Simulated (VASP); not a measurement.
# GaN in VASP: single point with LDA

Aim: the single point of GaN with LDA.

Everything below comes from runs of VASP 6.6.1. Logs are shortened: lines on timing, memory, paths and dates and some standing lists are left out, and cuts for length are marked.

## Step 1: The cell of the first run

The cell holds a slab with vacuum, 2 atoms: a = 3.110 Å, b = 3.110 Å, c = 18.000 Å, α = 90.00°, β = 90.00°, γ = 120.00°.

## Step 2: Single point, LDA

The input, INCAR:

```
ALGO = Normal ; DIPOL = 0.5 0.5 0.392
EDIFF = 1E-6 ; ENCUT = 520
GGA = CA ; GGA_COMPAT = F
IDIPOL = 3 ; ISIF = 2
ISMEAR = 0 ; LASPH = T
LCHARG = F ; LDIPOL = T
LREAL = F ; LWAVE = F
NBANDS = 16 ; NELM = 120
NELMDL = -8 ; PREC = Accurate
SIGMA = 0.04
```

The input, KPOINTS:

```
k-points
0
Gamma
  12 12 1
```

The input, POSCAR:

```
GaN
1.0
    3.1101525328      0.0000000000      0.0000000000
   -1.5550762664      2.6934711031      0.0000000000
    0.0000000000      0.0000000000     18.0000000000
Ga N
1 1
Direct
    0.3333333333      0.6666666667      0.3927224768
    0.6666666667      0.3333333333      0.3920508788
```

Potentials or basis: VASP PAW LDA potentials, release 64 (Ga_d, N).

On the command line:

```
cat potpaw_LDA.64/Ga_d/POTCAR potpaw_LDA.64/N/POTCAR > POTCAR
mpirun -np 1 vasp_std > vasp.out
```

OUTCAR:

```text
EDIFF = 1E-6
   ENCUT = 520
   GGA = CA
   ISIF = 2
   ISMEAR = 0
   LASPH = T
   LREAL = F
   NELM = 120
   NELMDL = -8
   PREC = Accurate

 ion  position               nearest neighbor table
   1  0.333  0.667  0.393-   2 1.80   2 1.80   2 1.80
   2  0.667  0.333  0.392-   1 1.80   1 1.80   1 1.80

  LATTYP: Found a hexagonal cell.
 ALAT       =     3.1101525328
 C/A-ratio  =     5.7874974974

  Lattice vectors:

 A1 = (   3.1101525328,   0.0000000000,   0.0000000000)
 A2 = (  -1.5550762664,   2.6934711031,   0.0000000000)
 A3 = (   0.0000000000,   0.0000000000,  18.0000000000)

Analysis of symmetry for initial positions (statically):
=====================================================================
 Subroutine PRICEL returns:
 Original cell was already a primitive cell.

 Routine SETGRP: Setting up the symmetry group for a
 hexagonal supercell.

 Subroutine GETGRP returns: Found  6 space group operations
 (whereof  6 operations were pure point group operations)
 out of a pool of 24 trial point group operations.

The static configuration has the point symmetry C_3v.

Analysis of symmetry for dynamics (positions and initial velocities):
=====================================================================
 Subroutine PRICEL returns:
 Original cell was already a primitive cell.

 Routine SETGRP: Setting up the symmetry group for a
 hexagonal supercell.

 Subroutine GETGRP returns: Found  6 space group operations
 (whereof  6 operations were pure point group operations)
 out of a pool of 24 trial point group operations.

The dynamic configuration has the point symmetry C_3v.

 Subroutine INISYM returns: Found  6 space group operations
 (whereof  6 operations are pure point group operations),
 and found     1 'primitive' translations

----------------------------------------------------------------------------------------

                                     Primitive cell

  volume of cell :     150.7879

  direct lattice vectors                    reciprocal lattice vectors
     3.110152533  0.000000000  0.000000000     0.321527639  0.185634069  0.000000000
    -1.555076266  2.693471103  0.000000000     0.000000000  0.371268138  0.000000000
     0.000000000  0.000000000 18.000000000     0.000000000  0.000000000  0.055555556

  length of vectors
     3.110152533  3.110152533 18.000000000     0.371268138  0.371268138  0.055555556

  position of ions in fractional coordinates (direct lattice)
     0.333333333  0.666666667  0.392722477
     0.666666667  0.333333333  0.392050879

  ion indices of the primitive-cell ions
   primitive index   ion index
                 1           1
                 2           2

----------------------------------------------------------------------------------------

 KPOINTS: k-points

Automatic generation of k-mesh.
 Grid dimensions read from file:
 generate k-points for:   12   12    1

 Generating k-lattice:

  Cartesian coordinates                     Fractional coordinates (reciprocal lattice)
     0.026793970  0.015469506  0.000000000     0.083333333  0.000000000  0.000000000
     0.000000000  0.030939011  0.000000000     0.000000000  0.083333333  0.000000000
     0.000000000  0.000000000  0.055555556     0.000000000  0.000000000  1.000000000

  Length of vectors
     0.030939011  0.030939011  0.055555556

  Shift w.r.t. Gamma in fractional coordinates (k-lattice)
     0.000000000  0.000000000  0.000000000

 Subroutine IBZKPT returns following result:
 ===========================================

 Found     19 irreducible k-points:

 Following reciprocal coordinates:
            Coordinates               Weight
  0.000000  0.000000  0.000000      1.000000
  0.083333 -0.000000  0.000000      6.000000
  0.166667 -0.000000  0.000000      6.000000
  0.250000 -0.000000  0.000000      6.000000
  0.333333 -0.000000  0.000000      6.000000
  0.416667  0.000000  0.000000      6.000000
[... 11 lines left out ...]
  0.333333  0.250000  0.000000     12.000000
  0.333333  0.333333  0.000000      2.000000
   k-points           NKPTS =     19   k-points in BZ     NKDIM =     19   number of bands    NBANDS=     16
   number of dos      NEDOS =    301   number of ions     NIONS =      2
   total plane-waves  NPLWV =  80640
   dimension x,y,z NGX =    24 NGY =   24 NGZ =  140
   dimension x,y,z NGXF=    48 NGYF=   48 NGZF=  280
   ions per type =               1   1
   NGX,Y,Z   is equivalent  to a cutoff of  12.83, 12.83, 12.93 a.u.
   NGXF,Y,Z  is equivalent  to a cutoff of  25.66, 25.66, 25.86 a.u.
 SYSTEM =  unknown system
   PREC   = accura    normal or accurate (medium, high low for compatibility)
   ISTART =      0    job   : 0-new  1-cont  2-samecut
   ICHARG =      2    charge: 1-file 2-atom 10-const
   ISPIN  =      1    spin polarized calculation?
   LNONCOLLINEAR =      F non collinear calculations
   LSORBIT =      F    spin-orbit coupling
   LASPH  =      T    aspherical Exc in radial PAW
   ENCUT  =  520.0 eV  38.22 Ry    6.18 a.u.   5.78  5.78 33.47*2*pi/ulx,y,z
   NELM   =    120;   NELMIN=  2; NELMDL= -8     # of ELM steps
   EDIFF  = 0.1E-05   stopping-criterion for ELM
   LREAL  =      F    real-space projection
   EDIFFG = 0.1E-04   stopping-criterion for IOM
   NSW    =      0    number of steps for IOM
   IBRION =     -1    ionic relax: 0-MD 1-quasi-New 2-CG
   NFREE  =      0    steps in history (QN), initial steepest desc. (CG)
   ISIF   =      2    stress and relaxation
   ISYM   =      2    0-nonsym 1-usesym 2-fastsym
   POTIM  = 0.5000    time-step for ionic-motion
   TEBEG  =    0.0;   TEEND  =   0.0 temperature during run
   PSTRESS=    0.0 pullay stress
   NELECT =      18.0000    total number of electrons
   NUPDOWN=      -1.0000    fix difference up-down
   EMIN   =  10.00;   EMAX   =-10.00  energy-range for DOS
   EFERMI =   0.00;   METHOD = LEGACY
   ISMEAR =     0;   SIGMA  =   0.04  broadening in eV -4-tet -1-fermi 0-gaus
   EFERMI_NEDOS =   21; number of points for ismear=-14 and -15
   IALGO  =     38    algorithm
   IMIX   =      4    mixing-type and parameters
     AMIX     =   0.40;   BMIX     =  1.00
     AMIX_MAG =   1.60;   BMIX_MAG =  1.00
  volume/ion in A,a.u.               =      75.39       508.78
  Fermi-wavevector in a.u.,A,eV,Ry     =   0.806078  1.523266  8.840535  0.649761
  Thomas-Fermi vector in A             =   1.914442
   LORBIT       =      0    0 simple, 1 ext, 2 COOP (PROOUT), +10 PAW based schemes
   GGA     = CA    functional components
   LHFCALC =     F    Hartree Fock is set to
   AEXX    =    0.0000 exact exchange contribution
   IVDW    =     0    specifies the selected vdW correction
   LEPSILON=     F    determine dielectric tensor
   LRPA    =     F    only Hartree local field effects (RPA)
 non-spin polarized calculation
 Gauss-broadening in eV      SIGMA  =   0.04
  energy-cutoff  :      520.00
  volume of cell :      150.79
 maximum number of plane-waves:      4082
 NGX is ok and might be reduce to    24
   NGX = 11   NGY = 11   NGZ = 67

 number of electron      18.0000011 magnetization

 dipolmoment           0.000000      0.000000     -0.003631 electrons x Angstroem

 Free energy of the ion-electron system (eV)
  ---------------------------------------------------
  ext. energy  EPLUGINS =         0.00000000
  ---------------------------------------------------
  free energy    TOTEN  =       -12.91211669 eV

  energy without entropy =      -12.91211669  energy(sigma->0) =      -12.91211669

 E-fermi :  -3.8773     XC(G=0):  -2.5728

 val. band max:       -4.0648455737   @ k =   0.3333   0.3333   0.0000
 cond. band min:      -1.3816023267   @ k =   0.0000   0.0000   0.0000
 fundamental gap:      2.6832432471
 Fermi energy:        -3.8772887078

 k-point     1 :       0.0000    0.0000    0.0000
  band No.  band energies     occupation
      1     -19.6646      2.00000
      2     -17.4945      2.00000
      3     -17.4945      2.00000
      4     -17.0937      2.00000
      5     -17.0937      2.00000
      6     -16.3947      2.00000
[... 8 lines left out ...]
     15       4.0788      0.00000
     16       4.5201      0.00000

 k-point     2 :       0.0833   -0.0000    0.0000
  band No.  band energies     occupation
      1     -19.6004      2.00000
      2     -17.4948      2.00000
      3     -17.4691      2.00000
      4     -17.1057      2.00000
      5     -17.0954      2.00000
      6     -16.3605      2.00000
[... 8 lines left out ...]
     15       4.2476      0.00000
     16       4.5719      0.00000

 k-point     3 :       0.1667   -0.0000    0.0000
  band No.  band energies     occupation
      1     -19.4290      2.00000
      2     -17.4861      2.00000
      3     -17.3983      2.00000
      4     -17.1377      2.00000
      5     -17.0999      2.00000
      6     -16.2503      2.00000
[... 8 lines left out ...]
     15       4.6972      0.00000
     16       4.7289      0.00000

 k-point     4 :       0.2500   -0.0000    0.0000
  band No.  band energies     occupation
      1     -19.2119      2.00000
      2     -17.4496      2.00000
      3     -17.2984      2.00000
      4     -17.1800      2.00000
      5     -17.1061      2.00000
      6     -16.0403      2.00000
[... 8 lines left out ...]
     15       5.0261      0.00000
     16       5.0536      0.00000
[... 229 lines left out ...]
 k-point    17 :       0.2500    0.2500    0.0000
  band No.  band energies     occupation
      1     -18.8515      2.00000
      2     -17.3869      2.00000
      3     -17.2351      2.00000
      4     -17.1444      2.00000
      5     -17.1046      2.00000
      6     -15.0959      2.00000
[... 8 lines left out ...]
     15       6.2550      0.00000
     16       6.3097      0.00000

 k-point    18 :       0.3333    0.2500    0.0000
  band No.  band energies     occupation
      1     -18.7978      2.00000
      2     -17.3619      2.00000
      3     -17.2402      2.00000
      4     -17.1558      2.00000
      5     -17.0929      2.00000
      6     -14.7724      2.00000
[... 8 lines left out ...]
     15       7.0231      0.00000
     16       7.1692      0.00000

 k-point    19 :       0.3333    0.3333    0.0000
  band No.  band energies     occupation
      1     -18.7744      2.00000
      2     -17.3606      2.00000
      3     -17.2367      2.00000
      4     -17.1652      2.00000
      5     -17.0944      2.00000
      6     -14.6359      2.00000
[... 8 lines left out ...]
     15       7.7140      0.00000
     16       8.2056      0.00000

------------------------ aborting loop because EDIFF is reached ----------------------------------------

 vacuum level on the upper side and lower side of the slab       (xc-potential included)        -0.257        -0.186

  FORCE on cell =-STRESS in cart. coord.  units (eV):
  Direction    XX          YY          ZZ          XY          YZ          ZX
  --------------------------------------------------------------------------------------
  -------------------------------------------------------------------------------------
  Total        1.9983470      1.9983470     -0.0201220      0.0000000      0.0000000     -0.0000000
  in kB       21.2331767     21.2331767     -0.2138039      0.0000000      0.0000000     -0.0000000
  external PRESSURE =      14.0841831 kB  Pullay stress =       0.0000000 kB

 VOLUME and BASIS-vectors are now :
 -----------------------------------------------------------------------------
  energy-cutoff  :      520.00
  volume of cell :      150.79
      direct lattice vectors                 reciprocal lattice vectors
     3.110152533  0.000000000  0.000000000     0.321527639  0.185634069  0.000000000
    -1.555076266  2.693471103  0.000000000     0.000000000  0.371268138  0.000000000
     0.000000000  0.000000000 18.000000000     0.000000000  0.000000000  0.055555556

 POSITION                                       TOTAL-FORCE (eV/Angst)
 -----------------------------------------------------------------------------------
     -0.00000      1.79565      7.06900        -0.000000     -0.000000     -0.044632
      1.55508      0.89782      7.05692         0.000000      0.000000      0.044632
 -----------------------------------------------------------------------------------
    total drift:                                0.000005     -0.000003     -0.000123

  FREE ENERGIE OF THE ION-ELECTRON SYSTEM (eV)
  ---------------------------------------------------
  free  energy   TOTEN  =       -12.9121166938 eV

  energy  without entropy=      -12.9121166938  energy(sigma->0) =      -12.91211669

 vacuum level on the upper side and lower side of the slab         1.331         1.404
```

Run time: 45 s. Hardware: 1 thread of Intel Xeon (Emerald Rapids), shared host; peak memory 0.23 GiB.

Results:

| Quantity | Value |
| --- | --- |
| Free energy | -12.9121 eV |
| Largest force | 0.045 eV/Å |
| Band gap on the k mesh | 2.68 eV (least direct gap 2.78 eV) |

Forces on the atoms (eV/Å):
```
Ga   0.000  0.000 -0.045
N    0.000  0.000  0.045
```
